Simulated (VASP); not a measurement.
# Si2Ni in VASP: single point with PBE

Aim: the single point of Si2Ni with PBE.

All numbers are computed with VASP 6.6.1; they aren't measurements. Logs are shortened: lines on timing, memory, paths and dates and some standing lists are left out, and cuts for length are marked.

## Step 1: The cell of the first run

The cell holds a slab with vacuum, 6 atoms: a = 3.952 Å, b = 3.952 Å, c = 29.501 Å, α = 90.00°, β = 90.00°, γ = 120.00°.

## Step 2: Single point, PBE

Contents of INCAR:

```
PREC = Accurate
ENCUT = 520
EDIFF = 1E-6
ISMEAR = 1
SIGMA = 0.1
LREAL = F
LASPH = T
NELM = 120
ALGO = Normal
ISIF = 2
LWAVE = F
LCHARG = F
LDIPOL = T
IDIPOL = 3
DIPOL = 0.5 0.5 0.711
GGA = PE
NBANDS = 27
GGA_COMPAT = F
NELMDL = -8
```

Contents of KPOINTS:

```
regular mesh
0
Gamma
  12 12 1
```

Contents of POSCAR:

```
Si2Ni
1.0
    3.9524619559      0.0000000000      0.0000000000
   -1.9762309780      3.4229324613      0.0000000000
    0.0000000000      0.0000000000     29.5010985282
Si Ni
4 2
Direct
    0.3333333333      0.6666666667      0.6378348147
    0.6666666667      0.3333333333      0.6820520003
    1.0000000000      0.0000000000      0.7394057769
    0.3333333333      0.6666666667      0.7842957417
    1.0000000000      0.0000000000      0.6601814017
    0.6666666667      0.3333333333      0.7612027097
```

Potentials or basis: VASP PAW PBE potentials, release 64 (Si, Ni).

Run with:

```console
$ cat potpaw_PBE.64/Si/POTCAR potpaw_PBE.64/Ni/POTCAR > POTCAR
$ mpirun -np 1 vasp_std > vasp.out
```

OUTCAR:

```text
PREC = Accurate
   ENCUT = 520
   EDIFF = 1E-6
   ISMEAR = 1
   LREAL = F
   LASPH = T
   NELM = 120
   ISIF = 2
   GGA = PE
   NELMDL = -8

 ion  position               nearest neighbor table
   1  0.333  0.667  0.638-   5 2.38   5 2.38   5 2.38   2 2.63   2 2.63   2 2.63
   2  0.667  0.333  0.682-   6 2.34   5 2.37   5 2.37   5 2.37   1 2.63   1 2.63   1 2.63   3 2.84
                             3 2.84   3 2.84
   3  0.000  0.000  0.739-   5 2.34   6 2.37   6 2.37   6 2.37   4 2.64   4 2.64   4 2.64   2 2.84
                             2 2.84   2 2.84
   4  0.333  0.667  0.784-   6 2.38   6 2.38   6 2.38   3 2.64   3 2.64   3 2.64
   5  0.000  0.000  0.660-   3 2.34   2 2.37   2 2.37   2 2.37   1 2.38   1 2.38   1 2.38
   6  0.667  0.333  0.761-   2 2.34   3 2.37   3 2.37   3 2.37   4 2.38   4 2.38   4 2.38

  LATTYP: Found a hexagonal cell.
 ALAT       =     3.9524619559
 C/A-ratio  =     7.4639803893

  Lattice vectors:

 A1 = (   3.9524619559,   0.0000000000,   0.0000000000)
 A2 = (  -1.9762309780,   3.4229324613,   0.0000000000)
 A3 = (   0.0000000000,   0.0000000000,  29.5010985282)

Analysis of symmetry for initial positions (statically):
=====================================================================
 Subroutine PRICEL returns:
 Original cell was already a primitive cell.

 Routine SETGRP: Setting up the symmetry group for a
 hexagonal supercell.

 Subroutine GETGRP returns: Found  6 space group operations
 (whereof  6 operations were pure point group operations)
 out of a pool of 24 trial point group operations.

The static configuration has the point symmetry C_3v.

Analysis of symmetry for dynamics (positions and initial velocities):
=====================================================================
 Subroutine PRICEL returns:
 Original cell was already a primitive cell.

 Routine SETGRP: Setting up the symmetry group for a
 hexagonal supercell.

 Subroutine GETGRP returns: Found  6 space group operations
 (whereof  6 operations were pure point group operations)
 out of a pool of 24 trial point group operations.

The dynamic configuration has the point symmetry C_3v.

 Subroutine INISYM returns: Found  6 space group operations
 (whereof  6 operations are pure point group operations),
 and found     1 'primitive' translations

----------------------------------------------------------------------------------------

                                     Primitive cell

  volume of cell :     399.1207

  direct lattice vectors                    reciprocal lattice vectors
     3.952461956  0.000000000  0.000000000     0.253006863  0.146073580  0.000000000
    -1.976230978  3.422932461  0.000000000     0.000000000  0.292147161  0.000000000
     0.000000000  0.000000000 29.501098528     0.000000000  0.000000000  0.033897043

  length of vectors
     3.952461956  3.952461956 29.501098528     0.292147161  0.292147161  0.033897043

  position of ions in fractional coordinates (direct lattice)
     0.333333333  0.666666667  0.637834815
     0.666666667  0.333333333  0.682052000
     0.000000000  0.000000000  0.739405777
     0.333333333  0.666666667  0.784295742
     0.000000000  0.000000000  0.660181402
     0.666666667  0.333333333  0.761202710

  ion indices of the primitive-cell ions
   primitive index   ion index
                 1           1
                 2           2
                 3           3
                 4           4
                 5           5
                 6           6

----------------------------------------------------------------------------------------

 KPOINTS: regular mesh

Automatic generation of k-mesh.
 Grid dimensions read from file:
 generate k-points for:   12   12    1

 Generating k-lattice:

  Cartesian coordinates                     Fractional coordinates (reciprocal lattice)
     0.021083905  0.012172798  0.000000000     0.083333333  0.000000000  0.000000000
     0.000000000  0.024345597  0.000000000     0.000000000  0.083333333  0.000000000
     0.000000000  0.000000000  0.033897043     0.000000000  0.000000000  1.000000000

  Length of vectors
     0.024345597  0.024345597  0.033897043

  Shift w.r.t. Gamma in fractional coordinates (k-lattice)
     0.000000000  0.000000000  0.000000000

 Subroutine IBZKPT returns following result:
 ===========================================

 Found     19 irreducible k-points:

 Following reciprocal coordinates:
            Coordinates               Weight
  0.000000  0.000000  0.000000      1.000000
  0.083333  0.000000  0.000000      6.000000
  0.166667  0.000000  0.000000      6.000000
  0.250000 -0.000000  0.000000      6.000000
  0.333333 -0.000000  0.000000      6.000000
  0.416667 -0.000000  0.000000      6.000000
[... 11 lines left out ...]
  0.333333  0.250000  0.000000     12.000000
  0.333333  0.333333  0.000000      2.000000
   k-points           NKPTS =     19   k-points in BZ     NKDIM =     19   number of bands    NBANDS=     27
   number of dos      NEDOS =    301   number of ions     NIONS =      6
   total plane-waves  NPLWV = 201600
   dimension x,y,z NGX =    30 NGY =   30 NGZ =  224
   dimension x,y,z NGXF=    60 NGYF=   60 NGZF=  448
   ions per type =               4   2
   NGX,Y,Z   is equivalent  to a cutoff of  12.62, 12.62, 12.62 a.u.
   NGXF,Y,Z  is equivalent  to a cutoff of  25.24, 25.24, 25.25 a.u.
 SYSTEM =  unknown system
   PREC   = accura    normal or accurate (medium, high low for compatibility)
   ISTART =      0    job   : 0-new  1-cont  2-samecut
   ICHARG =      2    charge: 1-file 2-atom 10-const
   ISPIN  =      1    spin polarized calculation?
   LNONCOLLINEAR =      F non collinear calculations
   LSORBIT =      F    spin-orbit coupling
   LASPH  =      T    aspherical Exc in radial PAW
   ENCUT  =  520.0 eV  38.22 Ry    6.18 a.u.   7.35  7.35 54.85*2*pi/ulx,y,z
   NELM   =    120;   NELMIN=  2; NELMDL= -8     # of ELM steps
   EDIFF  = 0.1E-05   stopping-criterion for ELM
   LREAL  =      F    real-space projection
   EDIFFG = 0.1E-04   stopping-criterion for IOM
   NSW    =      0    number of steps for IOM
   IBRION =     -1    ionic relax: 0-MD 1-quasi-New 2-CG
   NFREE  =      0    steps in history (QN), initial steepest desc. (CG)
   ISIF   =      2    stress and relaxation
   ISYM   =      2    0-nonsym 1-usesym 2-fastsym
   POTIM  = 0.5000    time-step for ionic-motion
   TEBEG  =    0.0;   TEEND  =   0.0 temperature during run
   PSTRESS=    0.0 pullay stress
   NELECT =      36.0000    total number of electrons
   NUPDOWN=      -1.0000    fix difference up-down
   EMIN   =  10.00;   EMAX   =-10.00  energy-range for DOS
   EFERMI =   0.00;   METHOD = LEGACY
   ISMEAR =     1;   SIGMA  =   0.10  broadening in eV -4-tet -1-fermi 0-gaus
   EFERMI_NEDOS =   21; number of points for ismear=-14 and -15
   IALGO  =     38    algorithm
   IMIX   =      4    mixing-type and parameters
     AMIX     =   0.40;   BMIX     =  1.00
     AMIX_MAG =   1.60;   BMIX_MAG =  1.00
  volume/ion in A,a.u.               =      66.52       448.90
  Fermi-wavevector in a.u.,A,eV,Ry     =   0.734189  1.387415  7.333986  0.539033
  Thomas-Fermi vector in A             =   1.827081
   LORBIT       =      0    0 simple, 1 ext, 2 COOP (PROOUT), +10 PAW based schemes
   GGA     = PE    functional components
   LHFCALC =     F    Hartree Fock is set to
   AEXX    =    0.0000 exact exchange contribution
   IVDW    =     0    specifies the selected vdW correction
   LEPSILON=     F    determine dielectric tensor
   LRPA    =     F    only Hartree local field effects (RPA)
 non-spin polarized calculation
 Methfessel and Paxton  Order N= 1 SIGMA  =   0.10
  energy-cutoff  :      520.00
  volume of cell :      399.12
 maximum number of plane-waves:     10843
 NGX is ok and might be reduce to    30
   NGX = 15   NGY = 15   NGZ =109

 dipolmoment           0.000000      0.000000      0.000015 electrons x Angstroem

 number of electron      36.0000005 magnetization

 dipolmoment           0.000000      0.000000     -0.000364 electrons x Angstroem

 Free energy of the ion-electron system (eV)
  ---------------------------------------------------
  ext. energy  EPLUGINS =         0.00000000
  ---------------------------------------------------
  free energy    TOTEN  =       -32.86971062 eV

  energy without entropy =      -32.86800841  energy(sigma->0) =      -32.86914322

 E-fermi :  -1.6969     XC(G=0):  -2.9685

 val. band max:       -1.7077969707   @ k =   0.0833   0.0833   0.0000
 cond. band min:      -1.6674683371   @ k =   0.3333  -0.0000   0.0000
 fundamental gap:      0.0403286336
 Fermi energy:        -1.6969099140

 k-point     1 :       0.0000    0.0000    0.0000
  band No.  band energies     occupation
      1     -14.2939      2.00000
      2     -12.5068      2.00000
      3      -8.6719      2.00000
      4      -6.2694      2.00000
      5      -6.2694      2.00000
      6      -6.0868      2.00000
[... 19 lines left out ...]
     26       1.5739      0.00000
     27       2.4107      0.00000

 k-point     2 :       0.0833    0.0000    0.0000
  band No.  band energies     occupation
      1     -14.2090      2.00000
      2     -12.4236      2.00000
      3      -8.6447      2.00000
      4      -6.5835      2.00000
      5      -6.2654      2.00000
      6      -6.1823      2.00000
[... 19 lines left out ...]
     26       2.0806      0.00000
     27       2.5220      0.00000

 k-point     3 :       0.1667    0.0000    0.0000
  band No.  band energies     occupation
      1     -13.9555      2.00000
      2     -12.1766      2.00000
      3      -8.5963      2.00000
      4      -7.1995      2.00000
      5      -6.4486      2.00000
      6      -6.2372      2.00000
[... 444 lines left out ...]
      1     -11.3672      2.00000
      2     -10.5582      2.00000
      3      -9.8505      2.00000
      4      -9.6079      2.00000
      5      -7.6534      2.00000
      6      -6.8344      2.00000
[... 19 lines left out ...]
     26       3.8733      0.00000
     27       4.2226      0.00000

 k-point    19 :       0.3333    0.3333    0.0000
  band No.  band energies     occupation
      1     -10.7423      2.00000
      2     -10.7187      2.00000
      3     -10.2450      2.00000
      4      -9.5503      2.00000
      5      -7.4694      2.00000
      6      -7.4443      2.00000
[... 19 lines left out ...]
     26       4.0850      0.00000
     27       4.4176      0.00000

------------------------ aborting loop because EDIFF is reached ----------------------------------------

 vacuum level on the upper side and lower side of the slab       (xc-potential included)        -0.009        -0.004

  FORCE on cell =-STRESS in cart. coord.  units (eV):
  Direction    XX          YY          ZZ          XY          YZ          ZX
  --------------------------------------------------------------------------------------
  -------------------------------------------------------------------------------------
  Total       -5.5834951     -5.5834951      0.4256882      0.0000000      0.0000000     -0.0000000
  in kB      -22.4136459    -22.4136459      1.7088264      0.0000000      0.0000000     -0.0000000
  external PRESSURE =     -14.3728218 kB  Pullay stress =       0.0000000 kB

 VOLUME and BASIS-vectors are now :
 -----------------------------------------------------------------------------
  energy-cutoff  :      520.00
  volume of cell :      399.12
      direct lattice vectors                 reciprocal lattice vectors
     3.952461956  0.000000000  0.000000000     0.253006863  0.146073580  0.000000000
    -1.976230978  3.422932461  0.000000000     0.000000000  0.292147161  0.000000000
     0.000000000  0.000000000 29.501098528     0.000000000  0.000000000  0.033897043

 POSITION                                       TOTAL-FORCE (eV/Angst)
 -----------------------------------------------------------------------------------
     -0.00000      2.28195     18.81683        -0.000000      0.000000     -0.075779
      1.97623      1.14098     20.12128         0.000000      0.000000     -0.003924
      0.00000      0.00000     21.81328         0.000000     -0.000000      0.061959
     -0.00000      2.28195     23.13759        -0.000000     -0.000000     -0.037332
      0.00000      0.00000     19.47608        -0.000000      0.000000     -0.073767
      1.97623      1.14098     22.45632         0.000000      0.000000      0.128842
 -----------------------------------------------------------------------------------
    total drift:                               -0.000000     -0.000000     -0.001353

  FREE ENERGIE OF THE ION-ELECTRON SYSTEM (eV)
  ---------------------------------------------------
  free  energy   TOTEN  =       -32.8697106244 eV

  energy  without entropy=      -32.8680084115  energy(sigma->0) =      -32.86914322

 vacuum level on the upper side and lower side of the slab         2.935         2.940
```

It took 6.2 min on 1 thread of Intel Xeon Platinum 8488C (Sapphire Rapids), shared host; peak memory 0.54 GiB.

What came out:

- Free energy: -32.8697 eV
- Largest force: 0.129 eV/Å
- Band gap on the k mesh: zero (bands 18 and 19 overlap by 1.75 eV)

Forces on the atoms (eV/Å):
```
Si   0.000  0.000 -0.076
Si   0.000  0.000 -0.004
Si   0.000  0.000  0.062
Si   0.000  0.000 -0.037
Ni   0.000  0.000 -0.074
Ni   0.000  0.000  0.129
```

Levels at points of the mesh, in eV from the Fermi level:
```
           k point  band 16  band 17  band 18  band 19  band 20  band 21
(0.00, 0.00, 0.00)    -0.14     0.84     1.25     1.25     1.33     1.39
(0.50, 0.00, 0.00)    -2.01    -1.69    -1.31    -0.02     0.43     1.76
```

Spin polarisation is off, so any magnetic state and its effect on volume and gap are missing.
